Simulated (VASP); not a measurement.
# ZnS (F-43m) in VASP: further runs

ZnS is run at these levels: r2SCAN; tasks: single point.

Everything below comes from runs of VASP 6.6.1. Logs are shortened: lines on timing, memory, paths and dates and some standing lists are left out, and cuts for length are marked.

### Step 1. The cell of the first run

Symmetry: F-43m, No. 216, cubic system. The conventional cell has a = 5.389 Å, b = 5.389 Å, c = 5.389 Å, α = 90.00°, β = 90.00°, γ = 90.00°. Zn (site symmetry -43m) has 4 S at 2.33 Å within 3.1 Å. Within 3.1 Å of S (site symmetry -43m) lie 4 Zn at 2.33 Å.

### Step 2. Single point, r2SCAN

File POSCAR:

```
ZnS
1.0
    0.0000000000      2.6945511714      2.6945511714
    2.6945511714      0.0000000000      2.6945511714
    2.6945511714      2.6945511714      0.0000000000
Zn S
1 1
Direct
    0.0000000000      0.0000000000      0.0000000000
    0.7500000000      0.7500000000      0.7500000000
```

File INCAR.step1:

```
SYSTEM = ZnS
  ALGO = Normal
  EDIFF = 1E-5
  ENCUT = 550
  GGA = PE
  GGA_COMPAT = .FALSE.
  ISMEAR = 0
  LASPH = .TRUE.
  LCHARG = .FALSE.
  LREAL = .FALSE.
  LWAVE = .TRUE.
  NBANDS = 16
  NELM = 120
  PREC = Accurate
  SIGMA = 0.02
```

File INCAR.step2:

```
SYSTEM = ZnS
  ALGO = Normal
  EDIFF = 1E-6
  ENCUT = 550
  GGA_COMPAT = .FALSE.
  ISIF = 2
  ISMEAR = 0
  ISTART = 1
  LASPH = .TRUE.
  LCHARG = .TRUE.
  LELF = .TRUE.
  LMIXTAU = .TRUE.
  LREAL = .FALSE.
  LVHAR = .TRUE.
  LWAVE = .FALSE.
  METAGGA = R2SCAN
  NBANDS = 16
  NELM = 120
  PREC = Accurate
  SIGMA = 0.02
```

File KPOINTS:

```
k-points
0
G
  8 8 8
  0 0 0
```

Potentials or basis: VASP PAW PBE potentials, release 64 (Zn, S).

Launch:

```
$ cat potpaw_PBE.64/Zn/POTCAR potpaw_PBE.64/S/POTCAR > POTCAR
$ cp INCAR.step1 INCAR
$ mpirun -np 1 vasp_std > vasp.out
$ cp INCAR.step2 INCAR
$ mpirun -np 1 vasp_std > vasp.out
```

OUTCAR:

```text
SYSTEM = ZnS
   EDIFF = 1E-6
   ENCUT = 550
   ISIF = 2
   ISMEAR = 0
   ISTART = 1
   LASPH = .TRUE.
   LREAL = .FALSE.
   METAGGA = R2SCAN
   NELM = 120
   PREC = Accurate

 ion  position               nearest neighbor table
   1  0.000  0.000  0.000-   2 2.33   2 2.33   2 2.33   2 2.33
   2  0.750  0.750  0.750-   1 2.33   1 2.33   1 2.33   1 2.33

  LATTYP: Found a face centered cubic cell.
 ALAT       =     5.3891023428

  Lattice vectors:

 A1 = (   0.0000000000,   2.6945511714,   2.6945511714)
 A2 = (   2.6945511714,   0.0000000000,   2.6945511714)
 A3 = (   2.6945511714,   2.6945511714,   0.0000000000)

Analysis of symmetry for initial positions (statically):
=====================================================================
 Subroutine PRICEL returns:
 Original cell was already a primitive cell.

 Routine SETGRP: Setting up the symmetry group for a
 face centered cubic supercell.

 Subroutine GETGRP returns: Found 24 space group operations
 (whereof 24 operations were pure point group operations)
 out of a pool of 48 trial point group operations.

The static configuration has the point symmetry T_d .

Analysis of symmetry for dynamics (positions and initial velocities):
=====================================================================
 Subroutine PRICEL returns:
 Original cell was already a primitive cell.

 Routine SETGRP: Setting up the symmetry group for a
 face centered cubic supercell.

 Subroutine GETGRP returns: Found 24 space group operations
 (whereof 24 operations were pure point group operations)
 out of a pool of 48 trial point group operations.

The dynamic configuration has the point symmetry T_d .

 Subroutine INISYM returns: Found 24 space group operations
 (whereof 24 operations are pure point group operations),
 and found     1 'primitive' translations

----------------------------------------------------------------------------------------

                                     Primitive cell

  volume of cell :      39.1281

  direct lattice vectors                    reciprocal lattice vectors
     0.000000000  2.694551171  2.694551171    -0.185559660  0.185559660  0.185559660
     2.694551171  0.000000000  2.694551171     0.185559660 -0.185559660  0.185559660
     2.694551171  2.694551171  0.000000000     0.185559660  0.185559660 -0.185559660

  length of vectors
     3.810670811  3.810670811  3.810670811     0.321398759  0.321398759  0.321398759

  position of ions in fractional coordinates (direct lattice)
     0.000000000  0.000000000  0.000000000
     0.750000000  0.750000000  0.750000000

  ion indices of the primitive-cell ions
   primitive index   ion index
                 1           1
                 2           2

----------------------------------------------------------------------------------------

 KPOINTS: k-points

Automatic generation of k-mesh.
 Grid dimensions read from file:
 generate k-points for:    8    8    8

 Generating k-lattice:

  Cartesian coordinates                     Fractional coordinates (reciprocal lattice)
    -0.023194958  0.023194958  0.023194958     0.125000000  0.000000000  0.000000000
     0.023194958 -0.023194958  0.023194958     0.000000000  0.125000000  0.000000000
     0.023194958  0.023194958 -0.023194958     0.000000000  0.000000000  0.125000000

  Length of vectors
     0.040174845  0.040174845  0.040174845

  Shift w.r.t. Gamma in fractional coordinates (k-lattice)
     0.000000000  0.000000000  0.000000000

 Subroutine IBZKPT returns following result:
 ===========================================

 Found     29 irreducible k-points:

 Following reciprocal coordinates:
            Coordinates               Weight
  0.000000  0.000000  0.000000      1.000000
  0.125000  0.000000  0.000000      8.000000
  0.250000  0.000000  0.000000      8.000000
  0.375000  0.000000  0.000000      8.000000
  0.500000  0.000000  0.000000      4.000000
  0.125000  0.125000  0.000000      6.000000
[... 16 lines left out ...]
  0.500000  0.250000  0.125000     48.000000
 -0.375000  0.250000  0.125000     24.000000
 [... further k-points ...]
   k-points           NKPTS =     29   k-points in BZ     NKDIM =     29   number of bands    NBANDS=     16
   number of dos      NEDOS =    301   number of ions     NIONS =      2
   total plane-waves  NPLWV =  27000
   dimension x,y,z NGX =    30 NGY =   30 NGZ =   30
   dimension x,y,z NGXF=    60 NGYF=   60 NGZF=   60
   ions per type =               1   1
   NGX,Y,Z   is equivalent  to a cutoff of  13.09, 13.09, 13.09 a.u.
   NGXF,Y,Z  is equivalent  to a cutoff of  26.18, 26.18, 26.18 a.u.
 SYSTEM =  ZnS
   PREC   = accura    normal or accurate (medium, high low for compatibility)
   ISTART =      1    job   : 0-new  1-cont  2-samecut
   ICHARG =      0    charge: 1-file 2-atom 10-const
   ISPIN  =      1    spin polarized calculation?
   LNONCOLLINEAR =      F non collinear calculations
   LSORBIT =      F    spin-orbit coupling
   LASPH  =      T    aspherical Exc in radial PAW
   ENCUT  =  550.0 eV  40.42 Ry    6.36 a.u.   7.29  7.29  7.29*2*pi/ulx,y,z
   NELM   =    120;   NELMIN=  2; NELMDL=  0     # of ELM steps
   EDIFF  = 0.1E-05   stopping-criterion for ELM
   LREAL  =      F    real-space projection
   EDIFFG = 0.1E-04   stopping-criterion for IOM
   NSW    =      0    number of steps for IOM
   IBRION =     -1    ionic relax: 0-MD 1-quasi-New 2-CG
   NFREE  =      0    steps in history (QN), initial steepest desc. (CG)
   ISIF   =      2    stress and relaxation
   ISYM   =      2    0-nonsym 1-usesym 2-fastsym
   POTIM  = 0.5000    time-step for ionic-motion
   TEBEG  =    0.0;   TEEND  =   0.0 temperature during run
   PSTRESS=    0.0 pullay stress
   NELECT =      18.0000    total number of electrons
   NUPDOWN=      -1.0000    fix difference up-down
   EMIN   =  10.00;   EMAX   =-10.00  energy-range for DOS
   EFERMI =   0.00;   METHOD = LEGACY
   ISMEAR =     0;   SIGMA  =   0.02  broadening in eV -4-tet -1-fermi 0-gaus
   EFERMI_NEDOS =   21; number of points for ismear=-14 and -15
   IALGO  =     38    algorithm
   IMIX   =      4    mixing-type and parameters
     AMIX     =   0.40;   BMIX     =  1.00
     AMIX_MAG =   1.60;   BMIX_MAG =  1.00
  volume/ion in A,a.u.               =      19.56       132.02
  Fermi-wavevector in a.u.,A,eV,Ry     =   1.263773  2.388186 21.730183  1.597123
  Thomas-Fermi vector in A             =   2.397113
   LORBIT       =      0    0 simple, 1 ext, 2 COOP (PROOUT), +10 PAW based schemes
   METAGGA = R2SCAN    functional components
   LHFCALC =     F    Hartree Fock is set to
   AEXX    =    0.0000 exact exchange contribution
   IVDW    =     0    specifies the selected vdW correction
   LEPSILON=     F    determine dielectric tensor
   LRPA    =     F    only Hartree local field effects (RPA)
 non-spin polarized calculation
 Gauss-broadening in eV      SIGMA  =   0.02
  energy-cutoff  :      550.00
  volume of cell :       39.13
 maximum number of plane-waves:      1162
 NGX is ok and might be reduce to    30

 number of electron      18.0000017 magnetization

 Free energy of the ion-electron system (eV)
  ---------------------------------------------------
  ext. energy  EPLUGINS =         0.00000000
  ---------------------------------------------------
  free energy    TOTEN  =       -18.86637727 eV

  energy without entropy =      -18.86637727  energy(sigma->0) =      -18.86637727

 E-fermi :   2.0771     XC(G=0): -10.3261

 val. band max:        1.9089213733   @ k =   0.0000   0.0000   0.0000
 cond. band min:       4.6223440007   @ k =   0.0000   0.0000   0.0000
 fundamental gap:      2.7134226274
 Fermi energy:         2.0770788339

 k-point     1 :       0.0000    0.0000    0.0000
  band No.  band energies     occupation
      1     -11.8262      2.00000
      2      -4.6235      2.00000
      3      -4.6235      2.00000
      4      -4.6235      2.00000
      5      -4.0673      2.00000
      6      -4.0673      2.00000
[... 8 lines left out ...]
     15      14.2224      0.00000
     16      14.4989      0.00000

 k-point     2 :       0.1250    0.0000    0.0000
  band No.  band energies     occupation
      1     -11.7050      2.00000
      2      -4.6205      2.00000
      3      -4.6010      2.00000
      4      -4.6010      2.00000
      5      -4.0689      2.00000
      6      -4.0689      2.00000
[... 8 lines left out ...]
     15      13.6086      0.00000
     16      15.2987      0.00000

 k-point     3 :       0.2500    0.0000    0.0000
  band No.  band energies     occupation
      1     -11.3888      2.00000
      2      -4.5670      2.00000
      3      -4.5509      2.00000
      4      -4.5509      2.00000
      5      -4.0657      2.00000
      6      -4.0657      2.00000
[... 8 lines left out ...]
     15      13.4186      0.00000
     16      14.7274      0.00000

 k-point     4 :       0.3750    0.0000    0.0000
  band No.  band energies     occupation
      1     -11.0301      2.00000
      2      -4.5100      2.00000
      3      -4.5100      2.00000
      4      -4.3354      2.00000
      5      -4.0490      2.00000
      6      -4.0490      2.00000
[... 8 lines left out ...]
     15      14.6107      0.00000
     16      14.6107      0.00000

 k-point     5 :       0.5000    0.0000    0.0000
  band No.  band energies     occupation
      1     -10.8654      2.00000
      2      -4.4965      2.00000
      3      -4.4965      2.00000
      4      -4.0371      2.00000
      5      -4.0371      2.00000
      6      -3.8663      2.00000
[... 8 lines left out ...]
     15      15.9921      0.00000
     16      15.9921      0.00000

 k-point     6 :       0.1250    0.1250    0.0000
  band No.  band energies     occupation
      1     -11.6646      2.00000
      2      -4.6419      2.00000
      3      -4.5818      2.00000
      4      -4.5818      2.00000
      5      -4.0843      2.00000
      6      -4.0556      2.00000
[... 8 lines left out ...]
     15      14.4344      0.00000
     16      15.8471      0.00000

 k-point     7 :       0.2500    0.1250    0.0000
  band No.  band energies     occupation
      1     -11.4125      2.00000
      2      -4.6291      2.00000
      3      -4.5293      2.00000
      4      -4.5281      2.00000
      5      -4.0924      2.00000
      6      -4.0450      2.00000
[... 8 lines left out ...]
     15      14.4261      0.00000
     16      16.2767      0.00000

 k-point     8 :       0.3750    0.1250    0.0000
  band No.  band energies     occupation
      1     -11.0626      2.00000
      2      -4.5424      2.00000
      3      -4.4812      2.00000
      4      -4.4161      2.00000
      5      -4.0673      2.00000
      6      -4.0332      2.00000
[... 8 lines left out ...]
     15      15.2529      0.00000
     16      15.6437      0.00000

 k-point     9 :       0.5000    0.1250    0.0000
  band No.  band energies     occupation
      1     -10.8238      2.00000
      2      -4.4980      2.00000
      3      -4.4633      2.00000
      4      -4.1317      2.00000
      5      -4.0338      2.00000
      6      -3.9120      2.00000
[... 8 lines left out ...]
     15      16.0134      0.00000
     16      16.1805      0.00000
[... 172 lines left out ...]
 k-point    19 :       0.5000    0.3750    0.0000
  band No.  band energies     occupation
      1     -10.5954      2.00000
      2      -4.5929      2.00000
      3      -4.2910      2.00000
      4      -4.2657      2.00000
      5      -4.0016      2.00000
      6      -3.8739      2.00000
[... 8 lines left out ...]
     15      16.2921      0.00000
     16      17.5254      0.00000

 k-point    20 :      -0.3750    0.3750    0.0000
  band No.  band energies     occupation
      1     -10.5659      2.00000
      2      -4.5220      2.00000
      3      -4.3201      2.00000
      4      -4.1861      2.00000
      5      -4.0305      2.00000
      6      -3.7171      2.00000
[... 8 lines left out ...]
     15      15.0116      0.00000
     16      18.6193      0.00000

 k-point    21 :       0.5000    0.5000    0.0000
  band No.  band energies     occupation
      1     -10.5415      2.00000
      2      -4.6304      2.00000
      3      -4.2551      2.00000
      4      -4.2551      2.00000
      5      -3.9878      2.00000
      6      -3.8495      2.00000
[... 8 lines left out ...]
     15      16.2786      0.00000
     16      17.1607      0.00000

 k-point    22 :       0.3750    0.2500    0.1250
  band No.  band energies     occupation
      1     -11.1409      2.00000
      2      -4.5907      2.00000
      3      -4.4796      2.00000
      4      -4.4520      2.00000
      5      -4.0910      2.00000
      6      -4.0281      2.00000
[... 8 lines left out ...]
     15      15.3653      0.00000
     16      17.7536      0.00000

 k-point    23 :       0.5000    0.2500    0.1250
  band No.  band energies     occupation
      1     -10.8410      2.00000
      2      -4.4991      2.00000
      3      -4.4441      2.00000
      4      -4.2872      2.00000
      5      -4.0495      2.00000
      6      -3.9979      2.00000
[... 8 lines left out ...]
     15      16.4679      0.00000
     16      16.9847      0.00000

 k-point    24 :      -0.3750    0.2500    0.1250
  band No.  band energies     occupation
      1     -10.7069      2.00000
      2      -4.4812      2.00000
      3      -4.4217      2.00000
      4      -4.1279      2.00000
      5      -4.0559      2.00000
      6      -3.7976      2.00000
[... 8 lines left out ...]
     15      16.0907      0.00000
     16      16.9598      0.00000

 [... further k-points ...]

------------------------ aborting loop because EDIFF is reached ----------------------------------------

  FORCE on cell =-STRESS in cart. coord.  units (eV):
  Direction    XX          YY          ZZ          XY          YZ          ZX
  --------------------------------------------------------------------------------------
  -------------------------------------------------------------------------------------
  Total       -0.0027989     -0.0027989     -0.0027989      0.0000000     -0.0000000     -0.0000000
  in kB       -0.1146061     -0.1146061     -0.1146061      0.0000000     -0.0000000     -0.0000000
  external PRESSURE =      -0.1146061 kB  Pullay stress =       0.0000000 kB

 VOLUME and BASIS-vectors are now :
 -----------------------------------------------------------------------------
  energy-cutoff  :      550.00
  volume of cell :       39.13
      direct lattice vectors                 reciprocal lattice vectors
     0.000000000  2.694551171  2.694551171    -0.185559660  0.185559660  0.185559660
     2.694551171  0.000000000  2.694551171     0.185559660 -0.185559660  0.185559660
     2.694551171  2.694551171  0.000000000     0.185559660  0.185559660 -0.185559660

 POSITION                                       TOTAL-FORCE (eV/Angst)
 -----------------------------------------------------------------------------------
      0.00000      0.00000      0.00000        -0.000000     -0.000000     -0.000000
      4.04183      4.04183      4.04183         0.000000      0.000000      0.000000
 -----------------------------------------------------------------------------------
    total drift:                                0.000001      0.000001      0.000001

  FREE ENERGIE OF THE ION-ELECTRON SYSTEM (eV)
  ---------------------------------------------------
  free  energy   TOTEN  =       -18.8663772747 eV

  energy  without entropy=      -18.8663772747  energy(sigma->0) =      -18.86637727
```

It took 86 s on 1 thread of Intel Xeon 8481C, shared host; peak memory 0.18 GiB.

What came out:

```
Free energy            : -18.8664 eV
Pressure               : 0.0 GPa
Band gap on the k mesh : 2.71 eV
```

Levels at points of the mesh, in eV from the valence-band top:
| k point | band 5 | band 6 | band 7 | band 8 | band 9 | band 10 | band 11 | band 12 | band 13 | band 14 |
| --- | --- | --- | --- | --- | --- | --- | --- | --- | --- | --- |
| (0.00, 0.00, 0.00) | -5.98 | -5.98 | 0.00 | 0.00 | 0.00 | 2.71 | 6.90 | 6.90 | 6.90 | 12.31 |
| (0.50, 0.00, 0.00) | -5.95 | -5.78 | -5.45 | -0.90 | -0.90 | 3.83 | 7.39 | 7.39 | 9.45 | 12.90 |
| (0.50, 0.50, 0.00) | -5.90 | -5.76 | -4.65 | -2.31 | -2.31 | 3.71 | 4.48 | 11.83 | 12.88 | 12.88 |

Caveat: the PAW data sets were made with another functional, which shifts forces and pressure a little.

[end of part 1 of 2]
